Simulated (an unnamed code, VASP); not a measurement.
**SiC: VASP beside the unnamed code**

Contents of INCAR:

```
SYSTEM = SiC
PREC = Accurate ; ENCUT = 520
EDIFF = 1E-6 ; ISMEAR = 0
SIGMA = 0.04 ; LREAL = .FALSE.
LASPH = .TRUE. ; NELM = 120
ALGO = Normal ; ISIF = 2
LWAVE = .FALSE. ; LCHARG = .TRUE.
LDIPOL = .TRUE. ; IDIPOL = 3
DIPOL = 0.5 0.5 0.364 ; GGA = PE
LELF = .TRUE. ; LVHAR = .TRUE.
LVACPOTAV = .TRUE. ; NBANDS = 26
GGA_COMPAT = .FALSE. ; NELMDL = -8
```

KPOINTS

```
Automatic mesh
0
G
  6 6 1
  0 0 0
```

File POSCAR:

```
SiC
1.0
    6.2184635915      0.0000000000      0.0000000000
   -3.1092317958      5.3853474428      0.0000000000
    0.0000000000      0.0000000000     20.0000000000
Si C
4 4
Direct
    0.1666666667      0.3333333333      0.3639756816
    0.1670289922      0.8334812032      0.3639757384
    0.6668356344      0.3333121677      0.3637696201
    0.6668114313      0.8331181216      0.3639755822
    0.3335056794      0.1668712628      0.3636701726
    0.3335012525      0.6666436575      0.3637948505
    0.8332750284      0.1664211281      0.3636691688
    0.8337264466      0.6666424168      0.3636695409
```

Input for the unnamed code:

```yaml
crystal:
  lattice:
    - [6.2184635915, 0.0, 0.0]
    - [-3.1092317958, 5.3853474428, 0.0]
    - [0.0, 0.0, 20.0]
  atoms:
    - { symbol: Si, position: [0.1666666667, 0.3333333333, 0.3639756816] }
    - { symbol: Si, position: [0.1670289922, 0.8334812032, 0.3639757384] }
    - { symbol: Si, position: [0.6668356344, 0.3333121677, 0.3637696201] }
    - { symbol: Si, position: [0.6668114313, 0.8331181216, 0.3639755822] }
    - { symbol: C, position: [0.3335056794, 0.1668712628, 0.3636701726] }
    - { symbol: C, position: [0.3335012525, 0.6666436575, 0.3637948505] }
    - { symbol: C, position: [0.8332750284, 0.1664211281, 0.3636691688] }
    - { symbol: C, position: [0.8337264466, 0.6666424168, 0.3636695409] }
basis:
  ecutwfc: 420
kpoints:
  mp_grid: { grid: [6, 6, 1] }
hamiltonian:
  xc: pbe
  pseudopotentials: { kind: paw, paw: { folder: soft_1 } }
scf:
  occupations: { method: gaussian, width: 0.04 }
  n_extra_bands: 8
  max_iter: 160
output:
  forces: true
  eigenvalues: true
  write_density: true
  write_potential: true
  elf: true
  volumetric_format: npy
efield:
  axis: 3
  dipole_correction: true
```

Alike in both runs: task single point; functional PBE; k mesh 6 × 6 × 1; occupations gaussian, width 0.04 eV; no spin polarisation.

|  | VASP | unnamed code |
| --- | --- | --- |
| version | VASP 6.6.1 | unnamed code |
| potentials or method | VASP PAW PBE potentials, release 64 (Si, C) | scalar-relativistic, plane waves, PAW |
| plane-wave cutoff (eV) | 520 | 420 |
| valence electrons in the cell | 32 | 32 |

```tsv
	VASP	unnamed code	unnamed code less VASP
gap on the k mesh at the Fermi level (eV)	2.51	2.52	+0.008
least direct gap on the mesh (eV)	2.51	2.52	+0.008
rms of the force components (eV/Å)	0.017	0.017	-0.0001
```

Atom by atom the forces differ by 0.000 eV/Å (rms over components). With one functional, cell and mesh, what is left measures potentials, basis and numerics. The unnamed code's warnings: structure snapped to symmetry, xc potential rough in thin density.

Time and hardware:

|  | VASP | unnamed code |
| --- | --- | --- |
| wall time | not given | 4.5 s |
| run on | 1 core | 4 threads |
| processor | virtual AMD Turin | AMD EPYC 7R13 (Zen 3) |
| launch command | `mpirun -np 1 vasp_std > vasp.out` | `dft run input.yaml --threads 4 --pin off --max-ram 10240MiB --backend cpu --events-out ev --progress --plain --runs-dir out` |

Each time is that of a single run on a shared host, so it is rough. A time includes anything else that the run computed. The unnamed code was a development build.
